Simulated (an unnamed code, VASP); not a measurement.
**Two plane-wave programs on InSb**

The input POSCAR:

```
InSb
1.0
   -0.0699120305      3.2751912474      3.2751912474
    3.2751912474     -0.0699120305      3.2751912474
    3.2751912474      3.2751912474     -0.0699120305
In Sb
1 1
Direct
   -0.0017440912     -0.0017440912     -0.0017440912
    0.2517440912      0.2517440912      0.2517440912
```

The input INCAR.step1:

```
PREC = Accurate
ENCUT = 520
ISMEAR = -1
SIGMA = 0.02
LREAL = False
LASPH = True
NELM = 150
LNONCOLLINEAR = True
MAGMOM = 0 0 0 0 0 0
LSORBIT = True
GGA_COMPAT = False
NBANDS = 30
GGA = PE
ALGO = Normal
EDIFF = 1E-4
LWAVE = True
LCHARG = False
```

File INCAR.step2:

```
PREC = Accurate
ENCUT = 520
EDIFF = 1E-7
ISMEAR = -1
SIGMA = 0.02
LREAL = False
LASPH = True
NELM = 150
ALGO = Normal
ISIF = 2
LWAVE = False
LCHARG = False
LNONCOLLINEAR = True
MAGMOM = 0 0 0 0 0 0
LORBIT = 11
LSORBIT = True
GGA_COMPAT = False
LORBMOM = True
METAGGA = R2SCAN
LMIXTAU = True
NBANDS = 30
ISTART = 1
```

KPOINTS

```
regular mesh
0
Gamma
  6 6 6
```

Input for the unnamed code:

```yaml
crystal:
  lattice:
    - [-0.0699120305, 3.2751912474, 3.2751912474]
    - [3.2751912474, -0.0699120305, 3.2751912474]
    - [3.2751912474, 3.2751912474, -0.0699120305]
  atoms:
    - { symbol: In, position: [-0.0017440912, -0.0017440912, -0.0017440912] }
    - { symbol: Sb, position: [0.2517440912, 0.2517440912, 0.2517440912] }
kpoints:
  mp_grid: { grid: [6, 6, 6] }
  band_path:
    path:
      - [0.0, 0.0, 0.0]
      - [-0.5, -0.5, 0.0]
      - [-0.375, -0.375, 0.25]
      - [-0.375, 0.0, 0.375]
      - [0.0, 0.0, 0.5]
      - [-0.5, -0.25, 0.25]
      - [-0.02474, 0.0, 0.023438]
    npoints: 1
hamiltonian:
  xc: r2scan
scf:
  occupations: { method: fermi_dirac, width: 0.02 }
  n_extra_bands: 8
magnetization:
  noncollinear: true
  spin_orbit: true
output:
  forces: true
  stress: true
  eigenvalues: true
  write_density: true
  write_potential: true
  elf: true
  volumetric_format: npy
```

Change from the starting cell: epitaxial_111 strain +2.0%.

Alike in both runs: task single point; functional r2SCAN; k mesh 6 × 6 × 6; occupations fermi-dirac, width 0.02 eV; non-collinear spin, spin-orbit coupling.

|  | VASP | unnamed code |
| --- | --- | --- |
| version | VASP 6.6.1 | unnamed code |
| potentials or method | VASP PAW PBE potentials, release 64 (In_d, Sb) | plane waves, PAW |
| plane-wave cutoff (eV) | 520 | 500 |
| valence electrons in the cell | 18 | 28 |

```tsv
	VASP	unnamed code	unnamed code less VASP
pressure (GPa)	-1.1	-1.1	-0.04
traceless stress, the component that is largest in VASP (GPa)	0.55	0.55	-0.002
```

VASP's potentials were made for PBE, not for r2SCAN. VASP's potentials hold 18 valence electrons a cell and the unnamed code's 28, so a difference there can come from the potentials and not from the codes.

Cost of the runs:

- unnamed code: 7.1 s of wall time on 1 NVIDIA H100 GPU, with 2 threads of an AMD EPYC 7R13 (Zen 3).

Each run was timed once on a shared host, so it is rough. A run may also have computed things that aren't shown. The unnamed code was a development build. These times show the scale of the cost.
